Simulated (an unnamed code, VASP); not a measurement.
**One calculation of FeCo, two programs**

```
CELL_PARAMETERS angstrom
2.84496 0.00000 0.00000
0.00000 2.84496 0.00000
0.00000 0.00000 2.84496
ATOMIC_POSITIONS crystal
Fe 0.50000 0.50000 0.50000
Co 0.00000 0.00000 0.00000
```

Alike in both runs: functional PBE; k mesh 14 × 14 × 14; occupations gaussian, width 0.1 eV; collinear spin.

The unnamed code relaxed the structure, and its values are those at the end. VASP's run is a single point on that final structure, the one shown.

|  | VASP | unnamed code |
| --- | --- | --- |
| version | VASP 6.6.1 | unnamed code |
| potentials or method | VASP PAW PBE potentials, release 64 (Fe, Co) | scalar-relativistic, plane waves, PAW |
| plane-wave cutoff (eV) | 600 | 420 |
| valence electrons in the cell | 17 | 33 |

```tsv
	VASP	unnamed code	unnamed code less VASP
gap on the k mesh at the Fermi level (eV)	none	none	-
pressure (GPa)	-0.4	0.0	+0.44
net moment per atom (μB)	2.26	2.27	+0.005
size of the moment on the site where the two differ most (μB)	1.76	1.83	+0.069
```

Site moments also hang on the region over which each program counts them. A gap of «none» marks a metal or a gap that the smearing closes. VASP's potentials hold 17 valence electrons a cell and the unnamed code's 33, so a difference there can come from the potentials and not from the codes.
